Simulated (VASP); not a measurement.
# CoO (F-43m) in VASP: further runs

The runs below take CoO through single point, with PBE.

Everything below comes from runs of VASP 6.6.1. Logs are shortened: lines on timing, memory, paths and dates and some standing lists are left out, and cuts for length are marked.

### Step 1. The cell of the first run

It takes space group F-43m (No. 216, cubic). Conventional cell: a = 4.687 Å, b = 4.687 Å, c = 4.687 Å, α = 90.00°, β = 90.00°, γ = 90.00°. Within 2.7 Å of Co (site symmetry -43m) lie 4 O at 2.03 Å. Within 2.7 Å of O (site symmetry -43m) lie 4 Co at 2.03 Å.

### Step 2. Single point, PBE

Contents of INCAR:

```
ALGO = Normal
EDIFF = 1E-6
ENCUT = 520
GGA = PE
ISIF = 2
ISMEAR = -1
LASPH = T
LCHARG = F
LREAL = F
LWAVE = F
NBANDS = 14
NELM = 80
PREC = Accurate
SIGMA = 0.05
```

Contents of KPOINTS:

```
k-points
0
Gamma
  10 10 10
```

Contents of POSCAR:

```
CoO
1.0
    0.0000000000      2.3436418400      2.3436418400
    2.3436418400      0.0000000000      2.3436418400
    2.3436418400      2.3436418400      0.0000000000
Co O
1 1
Direct
    0.0000000000      0.0000000000      0.0000000000
    0.2500000000      0.2500000000      0.2500000000
```

Potentials or basis: VASP PAW PBE potentials, release 64 (Co, O).

On the command line:

```
$ cat potpaw_PBE.64/Co/POTCAR potpaw_PBE.64/O/POTCAR > POTCAR
$ mpirun -np 1 vasp_std > vasp.out
```

OUTCAR:

```text
EDIFF = 1E-6
   ENCUT = 520
   GGA = PE
   ISIF = 2
   ISMEAR = -1
   LASPH = T
   LREAL = F
   NELM = 80
   PREC = Accurate

 ion  position               nearest neighbor table
   1  0.000  0.000  0.000-   2 2.03   2 2.03   2 2.03   2 2.03
   2  0.250  0.250  0.250-   1 2.03   1 2.03   1 2.03   1 2.03

  LATTYP: Found a face centered cubic cell.
 ALAT       =     4.6872836800

  Lattice vectors:

 A1 = (   0.0000000000,   2.3436418400,   2.3436418400)
 A2 = (   2.3436418400,   0.0000000000,   2.3436418400)
 A3 = (   2.3436418400,   2.3436418400,   0.0000000000)

Analysis of symmetry for initial positions (statically):
=====================================================================
 Subroutine PRICEL returns:
 Original cell was already a primitive cell.

 Routine SETGRP: Setting up the symmetry group for a
 face centered cubic supercell.

 Subroutine GETGRP returns: Found 24 space group operations
 (whereof 24 operations were pure point group operations)
 out of a pool of 48 trial point group operations.

The static configuration has the point symmetry T_d .

Analysis of symmetry for dynamics (positions and initial velocities):
=====================================================================
 Subroutine PRICEL returns:
 Original cell was already a primitive cell.

 Routine SETGRP: Setting up the symmetry group for a
 face centered cubic supercell.

 Subroutine GETGRP returns: Found 24 space group operations
 (whereof 24 operations were pure point group operations)
 out of a pool of 48 trial point group operations.

The dynamic configuration has the point symmetry T_d .

 Subroutine INISYM returns: Found 24 space group operations
 (whereof 24 operations are pure point group operations),
 and found     1 'primitive' translations

----------------------------------------------------------------------------------------

                                     Primitive cell

  volume of cell :      25.7456

  direct lattice vectors                    reciprocal lattice vectors
     0.000000000  2.343641840  2.343641840    -0.213343179  0.213343179  0.213343179
     2.343641840  0.000000000  2.343641840     0.213343179 -0.213343179  0.213343179
     2.343641840  2.343641840  0.000000000     0.213343179  0.213343179 -0.213343179

  length of vectors
     3.314410075  3.314410075  3.314410075     0.369521225  0.369521225  0.369521225

  position of ions in fractional coordinates (direct lattice)
     0.000000000  0.000000000  0.000000000
     0.250000000  0.250000000  0.250000000

  ion indices of the primitive-cell ions
   primitive index   ion index
                 1           1
                 2           2

----------------------------------------------------------------------------------------

 KPOINTS: k-points

Automatic generation of k-mesh.
 Grid dimensions read from file:
 generate k-points for:   10   10   10

 Generating k-lattice:

  Cartesian coordinates                     Fractional coordinates (reciprocal lattice)
    -0.021334318  0.021334318  0.021334318     0.100000000  0.000000000  0.000000000
     0.021334318 -0.021334318  0.021334318     0.000000000  0.100000000  0.000000000
     0.021334318  0.021334318 -0.021334318     0.000000000  0.000000000  0.100000000

  Length of vectors
     0.036952123  0.036952123  0.036952123

  Shift w.r.t. Gamma in fractional coordinates (k-lattice)
     0.000000000  0.000000000  0.000000000

 Subroutine IBZKPT returns following result:
 ===========================================

 Found     47 irreducible k-points:

 Following reciprocal coordinates:
            Coordinates               Weight
  0.000000  0.000000  0.000000      1.000000
  0.100000  0.000000  0.000000      8.000000
  0.200000  0.000000  0.000000      8.000000
  0.300000  0.000000  0.000000      8.000000
  0.400000  0.000000  0.000000      8.000000
  0.500000  0.000000  0.000000      4.000000
[... 16 lines left out ...]
  0.300000  0.300000  0.000000      6.000000
  0.400000  0.300000  0.000000     24.000000
 [... further k-points ...]
   k-points           NKPTS =     47   k-points in BZ     NKDIM =     47   number of bands    NBANDS=     14
   number of dos      NEDOS =    301   number of ions     NIONS =      2
   total plane-waves  NPLWV =  21952
   dimension x,y,z NGX =    28 NGY =   28 NGZ =   28
   dimension x,y,z NGXF=    56 NGYF=   56 NGZF=   56
   ions per type =               1   1
   NGX,Y,Z   is equivalent  to a cutoff of  14.04, 14.04, 14.04 a.u.
   NGXF,Y,Z  is equivalent  to a cutoff of  28.09, 28.09, 28.09 a.u.
 SYSTEM =  unknown system
   PREC   = accura    normal or accurate (medium, high low for compatibility)
   ISTART =      0    job   : 0-new  1-cont  2-samecut
   ICHARG =      2    charge: 1-file 2-atom 10-const
   ISPIN  =      1    spin polarized calculation?
   LNONCOLLINEAR =      F non collinear calculations
   LSORBIT =      F    spin-orbit coupling
   LASPH  =      T    aspherical Exc in radial PAW
   ENCUT  =  520.0 eV  38.22 Ry    6.18 a.u.   6.16  6.16  6.16*2*pi/ulx,y,z
   NELM   =     80;   NELMIN=  2; NELMDL= -5     # of ELM steps
   EDIFF  = 0.1E-05   stopping-criterion for ELM
   LREAL  =      F    real-space projection
   EDIFFG = 0.1E-04   stopping-criterion for IOM
   NSW    =      0    number of steps for IOM
   IBRION =     -1    ionic relax: 0-MD 1-quasi-New 2-CG
   NFREE  =      0    steps in history (QN), initial steepest desc. (CG)
   ISIF   =      2    stress and relaxation
   ISYM   =      2    0-nonsym 1-usesym 2-fastsym
   POTIM  = 0.5000    time-step for ionic-motion
   TEBEG  =    0.0;   TEEND  =   0.0 temperature during run
   PSTRESS=    0.0 pullay stress
   NELECT =      15.0000    total number of electrons
   NUPDOWN=      -1.0000    fix difference up-down
   EMIN   =  10.00;   EMAX   =-10.00  energy-range for DOS
   EFERMI =   0.00;   METHOD = LEGACY
   ISMEAR =    -1;   SIGMA  =   0.05  broadening in eV -4-tet -1-fermi 0-gaus
   EFERMI_NEDOS =   21; number of points for ismear=-14 and -15
   IALGO  =     38    algorithm
   IMIX   =      4    mixing-type and parameters
     AMIX     =   0.40;   BMIX     =  1.00
     AMIX_MAG =   1.60;   BMIX_MAG =  1.00
  volume/ion in A,a.u.               =      12.87        86.87
  Fermi-wavevector in a.u.,A,eV,Ry     =   1.367322  2.583863 25.437022  1.869568
  Thomas-Fermi vector in A             =   2.493384
   LORBIT       =      0    0 simple, 1 ext, 2 COOP (PROOUT), +10 PAW based schemes
   GGA     = PE    functional components
   LHFCALC =     F    Hartree Fock is set to
   AEXX    =    0.0000 exact exchange contribution
   IVDW    =     0    specifies the selected vdW correction
   LEPSILON=     F    determine dielectric tensor
   LRPA    =     F    only Hartree local field effects (RPA)
 non-spin polarized calculation
  energy-cutoff  :      520.00
  volume of cell :       25.75
 maximum number of plane-waves:       701
 NGX is ok and might be reduce to    28
   NGX = 13   NGY = 13   NGZ = 13

 number of electron      14.9999998 magnetization

 Free energy of the ion-electron system (eV)
  ---------------------------------------------------
  ext. energy  EPLUGINS =         0.00000000
  ---------------------------------------------------
  free energy    TOTEN  =       -12.64492758 eV

  energy without entropy =      -12.61332584  energy(sigma->0) =      -12.62912671

 E-fermi :   4.7354     XC(G=0): -10.6140

 val. band max:        4.7246634703   @ k =   0.4000   0.3000   0.0000
 cond. band min:       4.7584424198   @ k =  -0.4000   0.2000   0.1000
 fundamental gap:      0.0337789496
 Fermi energy:         4.7353709615

 k-point     1 :       0.0000    0.0000    0.0000
  band No.  band energies     occupation
      1     -14.7088      2.00000
      2      -0.3636      2.00000
      3      -0.3636      2.00000
      4      -0.3636      2.00000
      5       3.6895      2.00000
      6       3.6895      2.00000
      7       4.8550      0.16748
      8       5.7748      0.00000
      9       5.7748      0.00000
     10       5.7748      0.00000
     11      18.2673      0.00000
     12      18.2673      0.00000
     13      18.2673      0.00000
     14      24.1022      0.00000

 k-point     2 :       0.1000    0.0000    0.0000
  band No.  band energies     occupation
      1     -14.6652      2.00000
      2      -0.5410      2.00000
      3      -0.3395      2.00000
      4      -0.3395      2.00000
      5       3.6747      2.00000
      6       3.6747      2.00000
      7       5.0721      0.00238
      8       5.7314      0.00000
      9       5.7314      0.00000
     10       5.8031      0.00000
     11      17.3228      0.00000
     12      18.3392      0.00000
     13      18.3392      0.00000
     14      22.9488      0.00000

 k-point     3 :       0.2000    0.0000    0.0000
  band No.  band energies     occupation
      1     -14.5498      2.00000
      2      -0.9126      2.00000
      3      -0.2790      2.00000
      4      -0.2790      2.00000
      5       3.6565      2.00000
      6       3.6565      2.00000
      7       4.9196      0.04900
      8       5.6017      0.00000
      9       5.6017      0.00000
     10       6.5553      0.00000
     11      15.5135      0.00000
     12      18.4000      0.00000
     13      18.4000      0.00000
     14      22.1547      0.00000

 k-point     4 :       0.3000    0.0000    0.0000
  band No.  band energies     occupation
      1     -14.4047      2.00000
      2      -1.2480      2.00000
      3      -0.2109      2.00000
      4      -0.2109      2.00000
      5       3.6838      2.00000
      6       3.6838      2.00000
      7       4.4187      1.99645
      8       5.4010      0.00000
      9       5.4010      0.00000
     10       7.8361      0.00000
     11      13.7588      0.00000
     12      18.2300      0.00000
     13      18.2300      0.00000
     14      21.6366      0.00000

 k-point     5 :       0.4000    0.0000    0.0000
  band No.  band energies     occupation
      1     -14.2850      2.00000
      2      -1.4483      2.00000
      3      -0.1621      2.00000
      4      -0.1621      2.00000
      5       3.7638      2.00000
      6       3.7638      2.00000
      7       3.9703      2.00000
      8       5.1891      0.00023
      9       5.1891      0.00023
     10       9.1905      0.00000
     11      12.2748      0.00000
[... 276 lines left out ...]
 k-point    22 :      -0.2000    0.2000    0.0000
  band No.  band energies     occupation
      1     -14.3567      2.00000
      2      -1.1630      2.00000
      3      -0.3615      2.00000
      4      -0.1636      2.00000
      5       3.5431      2.00000
      6       3.7924      2.00000
      7       4.5179      1.97452
      8       4.7851      0.54022
      9       5.4684      0.00000
     10       8.3782      0.00000
     11      14.8492      0.00000
     12      15.1200      0.00000
     13      18.8774      0.00000
     14      21.9301      0.00000

 k-point    23 :       0.3000    0.3000    0.0000
  band No.  band energies     occupation
      1     -14.3097      2.00000
      2      -1.3642      2.00000
      3      -0.1073      2.00000
      4      -0.1073      2.00000
      5       3.2558      2.00000
      6       3.8737      2.00000
      7       4.8562      0.16383
      8       4.9096      0.05952
      9       4.9096      0.05952
     10       8.2236      0.00000
     11      15.2972      0.00000
     12      16.5185      0.00000
     13      17.8473      0.00000
     14      17.8473      0.00000

 k-point    24 :       0.4000    0.3000    0.0000
  band No.  band energies     occupation
      1     -14.2177      2.00000
      2      -1.4219      2.00000
      3      -0.0973      2.00000
      4      -0.0403      2.00000
      5       3.2420      2.00000
      6       3.9055      2.00000
      7       4.3437      1.99921
      8       4.7247      1.10667
      9       4.8351      0.23947
     10       9.1263      0.00000
     11      14.5544      0.00000
     12      15.6024      0.00000
     13      17.8987      0.00000
     14      18.4956      0.00000

 [... further k-points ...]
[... 5 lines left out ...]
  --------------------------------------------------------------------------------------
  -------------------------------------------------------------------------------------
  Total       -3.9266502     -3.9266502     -3.9266502      0.0000000      0.0000000     -0.0000000
  in kB     -244.3594157   -244.3594157   -244.3594157      0.0000000      0.0000000     -0.0000000
  external PRESSURE =    -244.3594157 kB  Pullay stress =       0.0000000 kB

 VOLUME and BASIS-vectors are now :
 -----------------------------------------------------------------------------
  energy-cutoff  :      520.00
  volume of cell :       25.75
      direct lattice vectors                 reciprocal lattice vectors
     0.000000000  2.343641840  2.343641840    -0.213343179  0.213343179  0.213343179
     2.343641840  0.000000000  2.343641840     0.213343179 -0.213343179  0.213343179
     2.343641840  2.343641840  0.000000000     0.213343179  0.213343179 -0.213343179

 POSITION                                       TOTAL-FORCE (eV/Angst)
 -----------------------------------------------------------------------------------
      0.00000      0.00000      0.00000        -0.000000     -0.000000     -0.000000
      1.17182      1.17182      1.17182         0.000000      0.000000      0.000000
 -----------------------------------------------------------------------------------
    total drift:                               -0.000000     -0.000000      0.000000

  FREE ENERGIE OF THE ION-ELECTRON SYSTEM (eV)
  ---------------------------------------------------
  free  energy   TOTEN  =       -12.6449275787 eV

  energy  without entropy=      -12.6133258431  energy(sigma->0) =      -12.62912671
```

Wall time 44 s (1 thread of AMD EPYC 7R13, shared host); peak memory 0.13 GiB.

Results:

| Item | Value |
| --- | --- |
| Free energy | -12.6449 eV |
| Pressure | -24.4 GPa |

Caveat: an odd number of electrons without spin polarisation forces a metal; a magnetic or distorted state may lie lower; the run has no spin polarisation; semilocal functionals often make such compounds metallic where correlation or magnetic order opens a gap, which also shifts bond lengths.

(Part 1 of 2 ends here.)
